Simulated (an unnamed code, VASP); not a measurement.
## KF in VASP and in the unnamed code

Contents of POSCAR:

```
KF
1.0
    0.0000000000      2.6589605792      2.6589605792
    2.6589605792      0.0000000000      2.6589605792
    2.6589605792      2.6589605792      0.0000000000
K F
1 1
Direct
    0.0000000000      0.0000000000      0.0000000000
    0.5000000000      0.5000000000      0.5000000000
```

Contents of INCAR.step1:

```
SYSTEM = KF
PREC = Accurate ; ENCUT = 520
EDIFF = 1E-5 ; ISMEAR = 0
SIGMA = 0.01 ; LREAL = .FALSE.
LASPH = .TRUE. ; NELM = 100
ALGO = Normal ; ISIF = 2
LWAVE = .TRUE. ; LCHARG = .FALSE.
GGA = PE ; NBANDS = 15
```

The input INCAR.step2:

```
SYSTEM = KF
PREC = Accurate ; ENCUT = 520
EDIFF = 1E-6 ; ISMEAR = 0
SIGMA = 0.01 ; LREAL = .FALSE.
LASPH = .TRUE. ; NELM = 100
ALGO = Normal ; ISIF = 2
LWAVE = .FALSE. ; LCHARG = .FALSE.
GGA = PE ; LHFCALC = .TRUE.
AEXX = 0.3 ; HFSCREEN = 0.2078
PRECFOCK = Normal ; ISTART = 1
NBANDS = 15
```

Contents of KPOINTS:

```
regular mesh
0
G
  4 4 4
  0 0 0
```

Input for the unnamed code:

```yaml
crystal:
  lattice:
    - [0.0, 2.6589605792, 2.6589605792]
    - [2.6589605792, 0.0, 2.6589605792]
    - [2.6589605792, 2.6589605792, 0.0]
  atoms:
    - { symbol: K, position: [0.0, 0.0, 0.0] }
    - { symbol: F, position: [0.5, 0.5, 0.5] }
kpoints:
  mp_grid: { grid: [4, 4, 4] }
hamiltonian:
  xc:
    exchange: pbe
    correlation: pbe
    exx: { coeff: 0.3, omega: 0.2078 }
scf:
  occupations: { method: fixed }
  n_extra_bands: 4
output:
  forces: true
  stress: true
  eigenvalues: true
```

Alike in both runs: task single point; functional PBE-based screened hybrid with a share of 0.3 of exact exchange and HFSCREEN = 0.2078; k mesh 4 × 4 × 4; no spin polarisation.

|  | VASP | unnamed code |
| --- | --- | --- |
| version | VASP 6.6.1 | unnamed code |
| potentials or method | VASP PAW PBE potentials, release 64 (K_sv, F) | plane waves |
| plane-wave cutoff (eV) | 520 | 420 |
| occupations | gaussian, width 0.01 eV | fixed |
| valence electrons in the cell | 16 | 16 |

|  | VASP | unnamed code | unnamed code less VASP |
| --- | --- | --- | --- |
| gap on the k mesh at the Fermi level (eV) | 8.65 | 8.67 | +0.020 |
| pressure (GPa) | 0.9 | 0.8 | -0.11 |

VASP's potentials were made for PBE, not for PBE-based screened hybrid. The unnamed code's warnings: stress exchange threshold loose, stress scf threshold loose.

The k mesh is coarse, so the values compare programs but aren't converged.

Cost of the runs:

- unnamed code: 3.3 s of wall time on 4 threads (processor not recorded), started by `dft run input.yaml --threads 4 --pin off --max-ram 3686MiB --backend cpu --events-out ev --progress --plain --runs-dir out`.

Each run was timed once on a host shared with other jobs, which can slow it. A time includes anything else that the run computed. The unnamed code was a development build. These times show the scale of the cost.
